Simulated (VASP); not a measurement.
A run of VASP 6.6.1 is set up as follows.

INCAR

```
  PREC = Accurate
  ENCUT = 520
  EDIFF = 1E-6
  ISMEAR = -1
  SIGMA = 0.01
  LREAL = False
  LASPH = True
  NELM = 120
  ALGO = Normal
  ISIF = 2
  LWAVE = False
  LCHARG = False
  GGA = PE
  NBANDS = 108
  NELECT = 178.0
  GGA_COMPAT = False
```

File KPOINTS:

```
regular mesh
0
Gamma
  1 1 1
```

POSCAR

```
Hf8AlO16
1.0
   -0.8929106187      5.2124939765      5.2775973300
    4.2687115496      0.0000000000      5.2725637241
    5.1616221682      5.2124939765     -0.0050336059
Hf O Al
8 16 1
Direct
    0.4588939691      0.2543882876      0.0067204439
    0.9168591090      0.7810265863      0.5322422260
    0.0074068757      0.7896257210      0.9201667049
    0.5169283050      0.2975552399      0.4291342375
    0.0480473723      0.2326588345      0.4947210784
    0.5606302873      0.7243878555      0.9952880984
    0.4902685008      0.7265464676      0.5516944932
    0.9950164224      0.2260412093      0.0450028206
    0.1311719879      0.8499038098      0.5974855407
    0.6766835576      0.3075585382      0.0908228899
    0.1120452660      0.4417256614      0.1479549592
    0.5982400486      0.9269076685      0.6361131036
    0.3555486858      0.6728757787      0.8888921554
    0.8668039508      0.1600171662      0.3864220846
    0.3868308838      0.0948498008      0.3672204485
    0.9031237734      0.5839852028      0.8616300326
    0.3028678477      0.0273109070      0.0530446497
    0.7971510196      0.5349375620      0.5542188284
    0.0407996557      0.1178442989      0.8034664386
    0.5808077741      0.6146682440      0.2991871342
    0.1759481199      0.4711270893      0.4888696298
    0.7010861711      0.9664584894      0.9529244078
    0.4504974564      0.3881714411      0.6967576540
    0.9894130924      0.8539095608      0.1970328828
    0.2261884381      0.6035770579      0.2056593766
```

Potentials or basis: VASP PAW PBE potentials, release 64 (Hf_pv, O, Al).

Command:

```console
$ cat potpaw_PBE.64/Hf_pv/POTCAR potpaw_PBE.64/O/POTCAR potpaw_PBE.64/Al/POTCAR > POTCAR
$ mpirun -np 1 vasp_gam > vasp.out
```

Problem. Predict the largest force.

Solution. 0.378 eV/Å.

Forces in eV/Å, atoms in the order of the input:
```
Hf   0.021 -0.081 -0.087
Hf   0.103 -0.083  0.043
Hf  -0.259  0.006 -0.105
Hf  -0.075  0.074  0.016
Hf  -0.029  0.094 -0.105
Hf  -0.016  0.080  0.069
Hf   0.030  0.078  0.032
Hf   0.040 -0.226 -0.152
O    0.118  0.134  0.044
O    0.026  0.138 -0.271
O   -0.259  0.214  0.173
O   -0.226  0.195  0.026
O    0.000 -0.084 -0.061
O   -0.157 -0.070  0.100
O    0.192 -0.141  0.151
O    0.239 -0.096 -0.009
O    0.089  0.089  0.060
O    0.074  0.127 -0.093
O   -0.094 -0.098  0.216
O   -0.015 -0.289  0.027
O   -0.096  0.049  0.072
O   -0.045 -0.149  0.131
O    0.125  0.058 -0.174
O    0.021  0.021 -0.158
Al   0.194 -0.041  0.055
```

Caveat: the k points lie up to 1.11 Å⁻¹ apart, too coarse for converged energies, forces and pressures; the cell carries a net charge on a neutralising background, which shifts energy and pressure.

The PBE single point behind this (25 atoms in its input) took 80 s of wall time on one MPI rank of Intel Xeon 8481C. The host was shared, so the time is rough.
